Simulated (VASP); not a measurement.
# SiH2C in VASP: notebook

The runs below take SiH2C through single point, with PBE+D3(BJ).

Program: VASP 6.6.1. These are calculated values, not measurements. Logs are shortened: lines on timing, memory, paths and dates and some standing lists are left out, and cuts for length are marked.

### Step 1. The cell of the first run

The cell holds a slab with vacuum, 4 atoms: a = 3.110 Å, b = 3.110 Å, c = 20.113 Å, α = 90.00°, β = 90.00°, γ = 120.00°.

### Step 2. Single point, PBE+D3(BJ)

Contents of INCAR:

```
SYSTEM = SiH2C
PREC     = Accurate       ! precision mode
ENCUT    = 520            ! plane-wave cutoff, eV
EDIFF    = 1E-6           ! SCF threshold, eV
ISMEAR   = 0              ! smearing method
SIGMA    = 0.05           ! smearing width, eV
LREAL    = .False.        ! projectors in reciprocal space
LASPH    = .True.         ! aspherical terms in the spheres
NELM     = 120            ! most SCF steps
ALGO     = Normal         ! electronic algorithm
ISIF     = 2              ! what is computed and relaxed
LWAVE    = .False.        ! write WAVECAR
LCHARG   = .False.        ! write CHGCAR
LDIPOL   = .True.       
IDIPOL   = 3            
DIPOL    = 0.5 0.5 0.504
GGA      = PE             ! functional
IVDW     = 12             ! dispersion correction
NBANDS   = 13             ! bands
GGA_COMPAT= .False.      
NELMDL   = -8
```

Contents of KPOINTS:

```
regular mesh
0
Gamma
  12 12 1
  0 0 0
```

Contents of POSCAR:

```
SiH2C
1.0
    3.1098305147      0.0000000000      0.0000000000
   -1.5549152573      2.6931922272      0.0000000000
    0.0000000000      0.0000000000     20.1133332843
C Si H
1 1 2
Direct
    0.3333333333      0.6666666667      0.5235328696
    0.6666666667      0.3333333333      0.4948467219
    0.3333333333      0.6666666667      0.5785247889
    0.6666666667      0.3333333333      0.4204970199
```

Potentials or basis: VASP PAW PBE potentials, release 64 (C, Si, H).

On the command line:

```console
> cat potpaw_PBE.64/C/POTCAR potpaw_PBE.64/Si/POTCAR potpaw_PBE.64/H/POTCAR > POTCAR
> mpirun -np 1 vasp_std > vasp.out
```

OUTCAR:

```text
SYSTEM = SiH2C
   PREC = Accurate
   ENCUT = 520
   EDIFF = 1E-6
   ISMEAR = 0
   LREAL = .False.
   LASPH = .True.
   NELM = 120
   ISIF = 2
   GGA = PE
   IVDW = 12
   NELMDL = -8
 IVDW          = 12

 ion  position               nearest neighbor table
   1  0.333  0.667  0.524-   3 1.11   2 1.89   2 1.89   2 1.89
   2  0.667  0.333  0.495-   4 1.50   1 1.89   1 1.89   1 1.89
   3  0.333  0.667  0.579-   1 1.11
   4  0.667  0.333  0.420-   2 1.50

  LATTYP: Found a hexagonal cell.
 ALAT       =     3.1098305147
 C/A-ratio  =     6.4676622051

  Lattice vectors:

 A1 = (   3.1098305147,   0.0000000000,   0.0000000000)
 A2 = (  -1.5549152573,   2.6931922272,   0.0000000000)
 A3 = (   0.0000000000,   0.0000000000,  20.1133332843)

Analysis of symmetry for initial positions (statically):
=====================================================================
 Subroutine PRICEL returns:
 Original cell was already a primitive cell.

 Routine SETGRP: Setting up the symmetry group for a
 hexagonal supercell.

 Subroutine GETGRP returns: Found  6 space group operations
 (whereof  6 operations were pure point group operations)
 out of a pool of 24 trial point group operations.

The static configuration has the point symmetry C_3v.

Analysis of symmetry for dynamics (positions and initial velocities):
=====================================================================
 Subroutine PRICEL returns:
 Original cell was already a primitive cell.

 Routine SETGRP: Setting up the symmetry group for a
 hexagonal supercell.

 Subroutine GETGRP returns: Found  6 space group operations
 (whereof  6 operations were pure point group operations)
 out of a pool of 24 trial point group operations.

The dynamic configuration has the point symmetry C_3v.

 Subroutine INISYM returns: Found  6 space group operations
 (whereof  6 operations are pure point group operations),
 and found     1 'primitive' translations

----------------------------------------------------------------------------------------

                                     Primitive cell

  volume of cell :     168.4566

  direct lattice vectors                    reciprocal lattice vectors
     3.109830515  0.000000000  0.000000000     0.321560932  0.185653291  0.000000000
    -1.554915257  2.693192227  0.000000000     0.000000000  0.371306582  0.000000000
     0.000000000  0.000000000 20.113333284     0.000000000  0.000000000  0.049718263

  length of vectors
     3.109830515  3.109830515 20.113333284     0.371306582  0.371306582  0.049718263

  position of ions in fractional coordinates (direct lattice)
     0.333333333  0.666666667  0.523532870
     0.666666667  0.333333333  0.494846722
     0.333333333  0.666666667  0.578524789
[... 98 lines left out ...]
   LORBIT       =      0    0 simple, 1 ext, 2 COOP (PROOUT), +10 PAW based schemes
   GGA     = PE    functional components
   LHFCALC =     F    Hartree Fock is set to
   AEXX    =    0.0000 exact exchange contribution
   IVDW    =    12    specifies the selected vdW correction
   LEPSILON=     F    determine dielectric tensor
   LRPA    =     F    only Hartree local field effects (RPA)
 non-spin polarized calculation
 Gauss-broadening in eV      SIGMA  =   0.05
  energy-cutoff  :      520.00
  volume of cell :      168.46
 maximum number of plane-waves:      4563
 NGX is ok and might be reduce to    24
   NGX = 11   NGY = 11   NGZ = 75

 dipolmoment           0.000000      0.000000      0.000001 electrons x Angstroem

 number of electron      10.0000002 magnetization

 dipolmoment           0.000000      0.000000     -0.081777 electrons x Angstroem

 Free energy of the ion-electron system (eV)
  ---------------------------------------------------
  ext. energy  EPLUGINS =         0.00000000
  ---------------------------------------------------
  free energy    TOTEN  =       -21.93366372 eV

  energy without entropy =      -21.93366372  energy(sigma->0) =      -21.93366372

 E-fermi :  -3.3621     XC(G=0):  -2.5862

 val. band max:       -3.5744957206   @ k =   0.0000   0.0000   0.0000
 cond. band min:       0.1729500828   @ k =   0.0000   0.0000   0.0000
 fundamental gap:      3.7474458035
 Fermi energy:        -3.3620644349

 k-point     1 :       0.0000    0.0000    0.0000
  band No.  band energies     occupation
      1     -17.0203      2.00000
      2     -10.6310      2.00000
      3      -5.9670      2.00000
      4      -3.5745      2.00000
      5      -3.5745      2.00000
      6       0.1730      0.00000
      7       1.4618      0.00000
      8       2.0913      0.00000
      9       2.2650      0.00000
     10       2.6941      0.00000
     11       3.8802      0.00000
     12       4.5300      0.00000
     13       4.5300      0.00000
[... 274 lines left out ...]
  band No.  band energies     occupation
      1     -14.0590      2.00000
      2     -10.2812      2.00000
      3      -8.1028      2.00000
      4      -7.5117      2.00000
      5      -5.7174      2.00000
      6       1.6848      0.00000
      7       3.6524      0.00000
      8       3.7213      0.00000
      9       5.9415      0.00000
     10       6.3916      0.00000
     11       6.5604      0.00000
     12       7.5863      0.00000
     13       7.9082      0.00000

------------------------ aborting loop because EDIFF is reached ----------------------------------------

 vacuum level on the upper side and lower side of the slab       (xc-potential included)        -0.995         0.701

 Edisp (eV)   -0.34347

 E8    (eV) :    -0.1227

  FORCE on cell =-STRESS in cart. coord.  units (eV):
  Direction    XX          YY          ZZ          XY          YZ          ZX
  --------------------------------------------------------------------------------------
  -------------------------------------------------------------------------------------
  Total      -0.03716    -0.03716    -0.00930    -0.00000    -0.00000     0.00000
  in kB      -0.35339    -0.35339    -0.08847    -0.00000    -0.00000     0.00000
  external pressure =       -0.27 kB  Pullay stress =        0.00 kB

 VOLUME and BASIS-vectors are now :
 -----------------------------------------------------------------------------
  energy-cutoff  :      520.00
  volume of cell :      168.46
      direct lattice vectors                 reciprocal lattice vectors
     3.109830515  0.000000000  0.000000000     0.321560932  0.185653291  0.000000000
    -1.554915257  2.693192227  0.000000000     0.000000000  0.371306582  0.000000000
     0.000000000  0.000000000 20.113333284     0.000000000  0.000000000  0.049718263

 POSITION                                       TOTAL-FORCE (eV/Angst)
 -----------------------------------------------------------------------------------
     -0.00000      1.79546     10.52999         0.000000     -0.000000     -0.022522
      1.55492      0.89773      9.95302         0.000000     -0.000000     -0.018271
     -0.00000      1.79546     11.63606        -0.000000      0.000000      0.030618
      1.55492      0.89773      8.45760        -0.000000     -0.000000      0.010175
 -----------------------------------------------------------------------------------
    total drift:                                0.000000     -0.000000     -0.000149

  FREE ENERGIE OF THE ION-ELECTRON SYSTEM (eV)
  ---------------------------------------------------
  free  energy   TOTEN  =       -22.2771324869 eV

  energy  without entropy=      -22.2771324869  energy(sigma->0) =      -22.27713249

 vacuum level on the upper side and lower side of the slab         0.821         2.555
```

OSZICAR:

```text
N       E                     dE             d eps       ncg     rms          rms(c)
DAV:   1     0.503359275935E+02    0.50336E+02   -0.33605E+03   494   0.527E+02
DAV:   2    -0.163655504556E+02   -0.66701E+02   -0.59535E+02   697   0.115E+02
DAV:   3    -0.243531433439E+02   -0.79876E+01   -0.79043E+01   647   0.439E+01
[... 18 lines left out ...]
DAV:  22    -0.219336487408E+02   -0.15771E-04   -0.11482E-06   529   0.337E-03    0.735E-04
DAV:  23    -0.219336593901E+02   -0.10649E-04   -0.37124E-07   569   0.201E-03    0.514E-04
DAV:  24    -0.219336619241E+02   -0.25340E-05   -0.35961E-08   552   0.912E-04    0.445E-04
DAV:  25    -0.219336634342E+02   -0.15101E-05   -0.27093E-08   554   0.747E-04    0.148E-04
DAV:  26    -0.219336637172E+02   -0.28296E-06   -0.24626E-09   589   0.264E-04
   1 F= -.22277132E+02 E0= -.22277132E+02  d E =-.567121E-11
```

It took 63 s on 1 thread of Intel Xeon 8481C, shared host; peak memory 0.3 GiB.

What came out:

```
Free energy                : -22.2771 eV
Largest force              : 0.031 eV/Å
Band gap on the k mesh     : 3.75 eV
Dispersion energy per atom : -0.086 eV
```

Forces in eV/Å, atoms in the order of the input:
```
C    0.000  0.000 -0.023
Si   0.000  0.000 -0.018
H    0.000  0.000  0.031
H    0.000  0.000  0.010
```

### Step 3. Single point, PBE+D3(BJ)

This run uses another cell than the first one.

Contents of INCAR:

```
ALGO = Normal ; DIPOL = 0.5 0.5 0.504
EDIFF = 1E-6 ; ENCUT = 520
GGA = PE ; GGA_COMPAT = F
IDIPOL = 3 ; ISIF = 2
ISMEAR = 0 ; IVDW = 12
LASPH = T ; LCHARG = T
LDIPOL = T ; LELF = T
LREAL = F ; LVACPOTAV = T
LVHAR = T ; LWAVE = F
NBANDS = 13 ; NELM = 120
NELMDL = -8 ; PREC = Accurate
SIGMA = 0.05
```

Contents of KPOINTS:

```
k-points
0
Gamma
  12 12 1
```

Contents of POSCAR:

```
SiH2C
1.0
    3.0537100000      0.0000000000      0.0000000000
   -1.5268550000      2.6445904400      0.0000000000
    0.0000000000      0.0000000000     20.1133332843
C Si H
1 1 2
Direct
    0.3333333300      0.6666666700      0.5241962265
    0.6666666700      0.3333333300      0.4932051737
    0.3333333300      0.6666666700      0.5773947620
    0.6666666700      0.3333333300      0.4226052380
```

Potentials or basis: VASP PAW PBE potentials, release 64 (C, Si, H).

On the command line:

```console
> cat potpaw_PBE.64/C/POTCAR potpaw_PBE.64/Si/POTCAR potpaw_PBE.64/H/POTCAR > POTCAR
> mpirun -np 1 vasp_std > vasp.out
```

It took 2.2 min on 1 thread of Intel Xeon 8481C, shared host; peak memory 0.3 GiB.

It converged, with:

```yaml
Free_energy: -22.1717 eV
Largest_force: 1.952 eV/Å
Band_gap_on_the_k_mesh: 3.52 eV
Dispersion_energy_per_atom: -0.089 eV
```

Forces in eV/Å, atoms in the order of the input:
```
C    0.000  0.000 -1.568
Si   0.000  0.000  1.952
H    0.000  0.000  1.103
H    0.000  0.000 -1.487
```

Levels at points of the mesh, in eV from the valence-band top:
```tsv
k point	band 1	band 2	band 3	band 4	band 5	band 6	band 7	band 8	band 9	band 10
(0.00, 0.00, 0.00)	-13.92	-7.76	-3.08	0.00	0.00	3.52	4.71	5.17	5.86	6.16
(0.50, 0.00, 0.00)	-11.25	-7.59	-4.99	-2.91	-1.69	3.79	6.00	6.92	8.33	9.17
```
